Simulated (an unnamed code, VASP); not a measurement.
## GaSb: VASP beside the unnamed code

INCAR

```
SYSTEM = GaSb
PREC = Accurate
ENCUT = 500
EDIFF = 1E-7
ISMEAR = 0
SIGMA = 0.01
LREAL = .False.
LASPH = .True.
NELM = 120
ALGO = Normal
ISIF = 3
LWAVE = .False.
LCHARG = .False.
IBRION = 2
NSW = 100
EDIFFG = -0.002
GGA_COMPAT = .False.
NELMIN = 4
```

Contents of KPOINTS:

```
regular mesh
0
Gamma
  8 8 8
  0 0 0
```

Contents of POSCAR:

```
GaSb
1.0
    0.0000000000      3.0244336278      3.0244336278
    3.0244336278      0.0000000000      3.0244336278
    3.0244336278      3.0244336278      0.0000000000
Ga Sb
1 1
Direct
    0.0000000000      0.0000000000      0.0000000000
    0.2500000000      0.2500000000      0.2500000000
```

Input for the unnamed code:

```yaml
crystal:
  lattice:
    - [0.0, 3.0244336278, 3.0244336278]
    - [3.0244336278, 0.0, 3.0244336278]
    - [3.0244336278, 3.0244336278, 0.0]
  atoms:
    - { symbol: Ga, position: [0.0, 0.0, 0.0] }
    - { symbol: Sb, position: [0.25, 0.25, 0.25] }
basis:
  ecutwfc: 420
kpoints:
  mp_grid: { grid: [8, 8, 8] }
hamiltonian:
  xc: lda
  pseudopotentials: { kind: paw, paw: { folder: soft_1 } }
scf:
  occupations: { method: gaussian, width: 0.01 }
output:
  forces: true
  stress: true
  eigenvalues: true
relax:
  adjacent_minimum: "off"
  f_tol: 0.002
  max_steps: 80
  cell: { stress_tol: 0.02 }
```

Alike in both runs: task relaxation of cell and atoms; functional LDA; k mesh 8 × 8 × 8; occupations gaussian, width 0.01 eV; no spin polarisation.

|  | VASP | unnamed code |
| --- | --- | --- |
| version | VASP 6.6.1 | unnamed code |
| potentials or method | VASP PAW LDA potentials, release 64 (Ga_d, Sb), cutoff 500 eV | scalar-relativistic, plane waves, PAW |
| valence electrons in the cell | 18 | 28 |

VASP gave:

- gap on the k mesh at the Fermi level, each at its own relaxed structure (eV): 0.10
- relaxed volume (Å³/atom): 27.75
- relaxed cell length with the largest relative difference (Å): 4.281

Estimate the unnamed code's values.

gap on the k mesh at the Fermi level, each at its own relaxed structure (eV): 0.08; relaxed volume (Å³/atom): 27.64; relaxed cell length with the largest relative difference (Å): 4.276.

LDA's correlation is that of Perdew and Zunger in VASP and of Perdew and Wang (1992) in the unnamed code. VASP's potentials hold 18 valence electrons a cell and the unnamed code's 28, so a difference there can come from the potentials and not from the codes.

Spin-orbit coupling is off throughout.

Run times:

- unnamed code: 4 s of wall time on 4 threads of an Arm Neoverse V1, started by `dft run input.yaml --threads 4 --pin off --max-ram 10240MiB --backend cpu --events-out ev --progress --plain --runs-dir out`.

Each run was timed once on a shared host, so it is rough. The unnamed code's time covers its whole relaxation, of 3 steps. The unnamed code was a development build. These times show the scale of the cost.
